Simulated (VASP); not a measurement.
# H2W8C8N in VASP: further runs, part 2 of 2

VASP 6.6.1. The steps go on from the part before.

**4. Single point, PBE**

Contents of INCAR:

```
SYSTEM = H2W8C8N
  ALGO = Normal
  EDIFF = 1E-6
  ENCUT = 520
  GGA = PE
  GGA_COMPAT = .False.
  ISIF = 2
  ISMEAR = -1
  LASPH = .True.
  LCHARG = .False.
  LREAL = .False.
  LWAVE = .False.
  NBANDS = 90
  NELM = 120
  NELMDL = -8
  PREC = Accurate
  SIGMA = 0.1
```

Contents of KPOINTS:

```
k-points
0
Gamma
  2 2 1
  0 0 0
```

Contents of POSCAR:

```
H2W8C8N
1.0
    5.8031600000      0.0000000000      0.0000000000
   -2.9015800000      5.0256840000      0.0000000000
    0.0000000000      0.0000000000     17.2580050000
W C N H
8 8 1 2
Direct
    0.0000000000      0.0000000000      0.0579441251
   -0.0206141809     -0.0038004777      0.2313940690
   -0.0000059017      0.4999916429      0.0579441251
    0.0028256916      0.4881126629      0.2346795009
    0.5000034464      0.0000000000      0.0579441251
    0.4765477673     -0.0437751359      0.2378953998
    0.4999975447      0.4999916429      0.0579441251
    0.4911827216      0.4785020308      0.2300265877
    0.3253178556      0.1766525711      0.1329122341
    0.3086177186      0.1488354620      0.2961350399
    0.3267385315      0.6452057073      0.1345114919
    0.3315586939      0.6519510578      0.3026073987
    0.8536447379      0.1730908668      0.1288213788
    0.8399736958      0.1584659919      0.3041834789
    0.8099594987      0.6474143619      0.1416386193
    0.8301406105      0.6594127287      0.3095143384
   -0.1804195547     -0.2703711574      0.3817938400
   -0.2804289887      0.1266295294      0.3640281713
   -0.0628165084     -0.3491664020      0.4120232901
```

Started as:

```bash
cat potpaw_PBE.64/W_sv/POTCAR potpaw_PBE.64/C/POTCAR potpaw_PBE.64/N/POTCAR potpaw_PBE.64/H/POTCAR > POTCAR
mpirun -np 1 vasp_std > vasp.out
```

Run time: 14 min. Hardware: 1 thread of Intel Xeon 8259CL, shared host; peak memory 0.72 GiB.

The run converged. Its results:

```
Free energy            : -178.0296 eV
Largest force          : 4.006 eV/Å
Band gap on the k mesh : zero (an odd number of electrons rules out a gap without spin polarisation)
```

Forces on the atoms (eV/Å):
```
W    0.325 -0.679  0.679
W    2.472 -0.702 -1.715
W   -0.310  0.230  1.140
W   -1.256 -0.513 -2.669
W   -0.083 -0.202  1.488
W   -1.040  3.462 -1.725
W    0.299 -0.224  0.796
W   -0.712 -0.385 -0.497
C    0.777 -1.183  0.217
C    0.682 -0.053 -0.505
C   -0.500  1.334  0.772
C   -0.455 -0.943  0.096
C   -1.469 -0.567  1.751
C   -2.657  0.439  2.298
C    1.426  0.953 -0.578
C   -0.174 -0.130  1.675
N    2.936 -2.049 -0.877
H    1.682  0.193 -1.909
H   -1.944  1.018 -0.437
```

Levels at points of the mesh, in eV from the Fermi level:
```csv
k point,band 72,band 73,band 74,band 75,band 76,band 77,band 78,band 79,band 80,band 81
"(0.00, 0.00, 0.00)",-0.51,0.10,0.15,0.21,0.37,0.55,0.76,0.92,1.44,1.85
"(0.50, 0.00, 0.00)",-1.29,-1.15,-0.86,-0.62,-0.49,-0.11,0.66,0.96,1.06,1.26
"(0.00, 0.50, 0.00)",-1.14,-1.10,-0.86,-0.50,-0.36,-0.08,0.73,0.98,1.06,1.14
"(0.50, 0.50, 0.00)",-1.17,-1.04,-0.83,-0.82,-0.67,0.63,0.80,0.91,1.09,1.25
```

Caveat: the k points lie up to 0.63 Å⁻¹ apart, too coarse for converged energies and pressures of a metal; there is no dipole correction, which matters where the two faces differ; spin-orbit coupling is left out, which moves the levels of the heavy elements; an odd number of electrons without spin polarisation forces a metal; a magnetic or distorted state may lie lower.

**5. Single point, PBE**

Contents of INCAR:

```
SYSTEM = H2W8C8N
  PREC = Accurate
  ENCUT = 520
  EDIFF = 1E-6
  ISMEAR = -1
  SIGMA = 0.1
  LREAL = .False.
  LASPH = .True.
  NELM = 120
  ALGO = Normal
  ISIF = 2
  LWAVE = .False.
  LCHARG = .False.
  GGA = PE
  NBANDS = 90
  GGA_COMPAT = .False.
  NELMDL = -8
```

Contents of KPOINTS:

```
regular mesh
0
Gamma
  2 2 1
  0 0 0
```

Contents of POSCAR:

```
H2W8C8N
1.0
    5.8031600000      0.0000000000      0.0000000000
   -2.9015800000      5.0256840000      0.0000000000
    0.0000000000      0.0000000000     17.2580050000
W C N H
8 8 1 2
Direct
    0.0000000000      0.0000000000      0.0579441251
    0.0103138626     -0.0039795578      0.2250955426
   -0.0000059017      0.4999916429      0.0579441251
   -0.0036435881      0.4881325607      0.2345867903
    0.5000034464      0.0000000000      0.0579441251
    0.4996232592      0.0060290301      0.2304553742
    0.4999975447      0.4999916429      0.0579441251
    0.4934042573      0.4729505476      0.2200833758
    0.3086646846      0.1647138977      0.1372522490
    0.2987134247      0.1025930003      0.2988700026
    0.2982869560      0.6266609679      0.1374782311
    0.3340951904      0.6593331375      0.2913140887
    0.8366018924      0.1845320955      0.1271931489
    0.8676543190      0.1586848676      0.3037257203
    0.8048443932      0.6657203278      0.1456193807
    0.8362539855      0.6432756218      0.3167515596
   -0.1992140493     -0.4003236176      0.3873275040
   -0.1478898486      0.1497706581      0.3652739700
   -0.2796671438     -0.6123743554      0.3880807776
```

Started as:

```bash
cat potpaw_PBE.64/W_sv/POTCAR potpaw_PBE.64/C/POTCAR potpaw_PBE.64/N/POTCAR potpaw_PBE.64/H/POTCAR > POTCAR
mpirun -np 1 vasp_std > vasp.out
```

Wall time 14 min (1 thread of Intel Xeon 8259CL, shared host); peak memory 0.73 GiB.

Results (log left out):

```
Free energy            : -177.8131 eV
Largest force          : 4.152 eV/Å
Band gap on the k mesh : zero (an odd number of electrons rules out a gap without spin polarisation)
```

Forces on the atoms (eV/Å):
```
W   -0.593 -0.697  0.589
W   -2.628 -0.807  0.631
W   -0.653  0.719  0.141
W    0.937 -0.154 -3.321
W   -0.371 -0.408  0.851
W    2.121 -2.548 -0.017
W   -0.543 -0.046  0.769
W   -2.407  1.376  3.092
C    1.656 -0.007 -0.913
C    0.538  1.683 -0.423
C    0.918  1.949 -0.281
C    0.575 -0.457 -0.327
C    0.095 -1.769  2.255
C   -1.258  0.122 -1.540
C    2.198  0.367 -2.047
C   -0.150  1.703 -1.614
N    0.020 -1.553  0.238
H    0.043 -0.363  0.989
H   -0.496  0.890  0.928
```

Levels at points of the mesh, in eV from the Fermi level:
| k point | band 73 | band 74 | band 75 | band 76 | band 77 | band 78 | band 79 | band 80 |
| --- | --- | --- | --- | --- | --- | --- | --- | --- |
| (0.00, 0.00, 0.00) | -0.01 | 0.10 | 0.17 | 0.29 | 0.34 | 0.53 | 0.80 | 1.48 |
| (0.50, 0.00, 0.00) | -1.20 | -1.05 | -0.64 | -0.34 | -0.06 | 0.42 | 0.90 | 0.98 |
| (0.00, 0.50, 0.00) | -1.04 | -0.85 | -0.73 | -0.48 | 0.46 | 0.62 | 0.79 | 0.99 |
| (0.50, 0.50, 0.00) | -1.01 | -0.84 | -0.62 | -0.23 | 0.03 | 0.66 | 1.02 | 1.13 |

Caveat: the k points lie up to 0.63 Å⁻¹ apart, too coarse for converged energies and pressures of a metal; the atoms stand as in a frame of molecular dynamics; there is no dipole correction, which matters where the two faces differ; spin-orbit coupling is left out, which moves the levels of the heavy elements; an odd number of electrons without spin polarisation forces a metal; a magnetic or distorted state may lie lower.

**6. Single point, PBE**

Contents of INCAR:

```
PREC = Accurate
ENCUT = 520
EDIFF = 1E-6
ISMEAR = -1
SIGMA = 0.1
LREAL = F
LASPH = T
NELM = 120
ALGO = Normal
ISIF = 2
LWAVE = F
LCHARG = F
GGA = PE
NBANDS = 90
GGA_COMPAT = F
NELMDL = -8
```

Contents of KPOINTS:

```
regular mesh
0
Gamma
  2 2 1
```

Contents of POSCAR:

```
H2W8C8N
1.0
    5.8031600000      0.0000000000      0.0000000000
   -2.9015800000      5.0256840000      0.0000000000
    0.0000000000      0.0000000000     17.2580050000
W C N H
8 8 1 2
Direct
    0.0000000000      0.0000000000      0.0579441251
    0.0062511284     -0.0199972780      0.2206396394
   -0.0000059017      0.4999916429      0.0579441251
    0.0070186396      0.4906396821      0.2143295242
    0.5000034464      0.0000000000      0.0579441251
    0.5193139018      0.0054320964      0.2197067390
    0.4999975447      0.4999916429      0.0579441251
    0.5069453181      0.5231924649      0.2226445061
    0.3427142990      0.1947993547      0.1410823557
    0.3313727470      0.1457513047      0.2901841783
    0.3464888197      0.6696799878      0.1337060686
    0.3059021360      0.6623973971      0.2880112736
    0.8794101632      0.1881932887      0.1311912935
    0.8533343194      0.1706434388      0.2945879318
    0.8444459212      0.6829916087      0.1411113278
    0.8932311231      0.7370340037      0.3094216278
   -0.2082073133     -0.4114862773      0.3637790115
   -0.1646440838      0.1853280071      0.3626259234
   -0.2685763355     -0.3256472154      0.4037546634
```

Potentials or basis: VASP PAW PBE potentials, release 64 (W_sv, C, N, H).

Started as:

```bash
cat potpaw_PBE.64/W_sv/POTCAR potpaw_PBE.64/C/POTCAR potpaw_PBE.64/N/POTCAR potpaw_PBE.64/H/POTCAR > POTCAR
mpirun -np 1 vasp_std > vasp.out
```

OUTCAR:

```text
PREC = Accurate
   ENCUT = 520
   EDIFF = 1E-6
   ISMEAR = -1
   LREAL = F
   LASPH = T
   NELM = 120
   ISIF = 2
   GGA = PE
   NELMDL = -8

 ion  position               nearest neighbor table
   1  0.000  0.000  0.058-  13 2.01  15 2.14   9 2.25   2 2.81   3 2.90   7 2.90   5 2.90   5 2.90
                             7 2.90   3 2.90
   2  0.006  0.980  0.221-  16 1.96  10 2.03  15 2.03  14 2.15   9 2.19  13 2.30   8 2.78   1 2.81
[... 596 lines left out ...]
  Total        3.9119641      7.6179966      8.3981294      0.2085609     -1.7465329     -3.9027397
  in kB       12.4524594     24.2494026     26.7327004      0.6638854     -5.5595166    -12.4230964
  external PRESSURE =      21.1448541 kB  Pullay stress =       0.0000000 kB

 VOLUME and BASIS-vectors are now :
 -----------------------------------------------------------------------------
  energy-cutoff  :      520.00
  volume of cell :      503.33
      direct lattice vectors                 reciprocal lattice vectors
     5.803160000  0.000000000  0.000000000     0.172319908  0.099488945  0.000000000
    -2.901580000  5.025684000  0.000000000     0.000000000  0.198977890  0.000000000
     0.000000000  0.000000000 17.258005000     0.000000000  0.000000000  0.057944125

 POSITION                                       TOTAL-FORCE (eV/Angst)
 -----------------------------------------------------------------------------------
      0.00000      0.00000      1.00000         1.113145      0.129570     -0.556647
     -2.80728      4.92518      3.80780        -1.066160      5.076549      0.743987
      4.35236      2.51280      1.00000         0.033670      0.944563     -1.359394
     -1.38290      2.46580      3.69890         0.077793      0.782260      2.846173
      2.90160      0.00000      1.00000         0.342814      0.864641     -0.199091
      2.99790      0.02730      3.79170        -2.000779      0.505066      2.447394
[... 11 lines left out ...]
      4.30996      0.93140      6.25820         0.409178     -0.172275     -2.332171
      2.28788      3.38908      6.96800        -0.709892     -0.236916      1.069047
 -----------------------------------------------------------------------------------
    total drift:                               -0.000030      0.000025     -0.000804

  FREE ENERGIE OF THE ION-ELECTRON SYSTEM (eV)
  ---------------------------------------------------
  free  energy   TOTEN  =      -178.1681846324 eV

  energy  without entropy=     -177.9524309352  energy(sigma->0) =     -178.06030778
```

OSZICAR:

```text
N       E                     dE             d eps       ncg     rms          rms(c)
DAV:   1     0.175931539893E+04    0.17593E+04   -0.87667E+04   856   0.157E+03
DAV:   2    -0.810340257520E+02   -0.18403E+04   -0.18067E+04   824   0.472E+02
DAV:   3    -0.199801991390E+03   -0.11877E+03   -0.11549E+03   912   0.116E+02
[... 26 lines left out ...]
DAV:  30    -0.178168167225E+03   -0.28351E-04   -0.12010E-06   552   0.279E-03    0.895E-04
DAV:  31    -0.178168180227E+03   -0.13003E-04   -0.94999E-07   528   0.186E-03    0.583E-04
DAV:  32    -0.178168183017E+03   -0.27897E-05   -0.19341E-07   520   0.990E-04    0.248E-04
DAV:  33    -0.178168184232E+03   -0.12151E-05   -0.97450E-08   472   0.689E-04    0.173E-04
DAV:  34    -0.178168184632E+03   -0.40018E-06   -0.60168E-08   448   0.461E-04
   1 F= -.17816818E+03 E0= -.17806031E+03  d E =-.215754E+00
```

It took 14 min on 1 thread of Intel Xeon 8259CL, shared host; peak memory 0.72 GiB.

Results:

| Item | Value |
| --- | --- |
| Free energy | -178.1682 eV |
| Largest force | 5.240 eV/Å |
| Band gap on the k mesh | zero (an odd number of electrons rules out a gap without spin polarisation) |

Forces on the atoms (eV/Å):
```
W    1.113  0.130 -0.557
W   -1.066  5.077  0.744
W    0.034  0.945 -1.359
W    0.078  0.782  2.846
W    0.343  0.865 -0.199
W   -2.001  0.505  2.447
W    0.716  0.161  0.225
W    0.272 -3.336  1.112
C    0.940 -0.942 -1.474
C    1.102  0.617 -1.508
C   -0.277  0.009 -0.034
C    1.061  0.549 -0.869
C   -1.858 -1.827  0.746
C   -0.385 -0.245  0.841
C    0.107 -1.926 -2.492
C    0.758 -0.083 -1.461
N   -0.637 -0.873  2.254
H    0.409 -0.172 -2.332
H   -0.710 -0.237  1.069
```

Caveat: the k points lie up to 0.63 Å⁻¹ apart, too coarse for converged energies and pressures of a metal; the atoms stand as in a frame of molecular dynamics; there is no dipole correction, which matters where the two faces differ; spin-orbit coupling is left out, which moves the levels of the heavy elements; an odd number of electrons without spin polarisation forces a metal; a magnetic or distorted state may lie lower.

**7. Summary**

```tsv
cell	gap on the mesh (eV)	largest force (eV/Å)
as given, atomic positions A	none	4.97
as given, atomic positions B	none	3.75
as given, atomic positions C	none	4.01
as given, atomic positions D	none	4.15
as given, atomic positions E	none	5.24
```

Alike in all rows: task single point; level PBE; potentials or basis VASP PAW PBE potentials, release 64 (W_sv, C, N, H); no spin polarisation; k mesh 2 × 2 × 1; cutoff (eV) 520; smearing fermi-dirac 0.1 eV.

Caveats: all runs use coarse meshes; there is no dipole correction, which matters where the two faces differ; spin-orbit coupling is left out, which moves the levels of the heavy elements; an odd number of electrons without spin polarisation forces a metal; a magnetic or distorted state may lie lower; the atoms stand as in a frame of molecular dynamics (at least some runs).

Absolute energies hang on the potentials; compare differences alone.
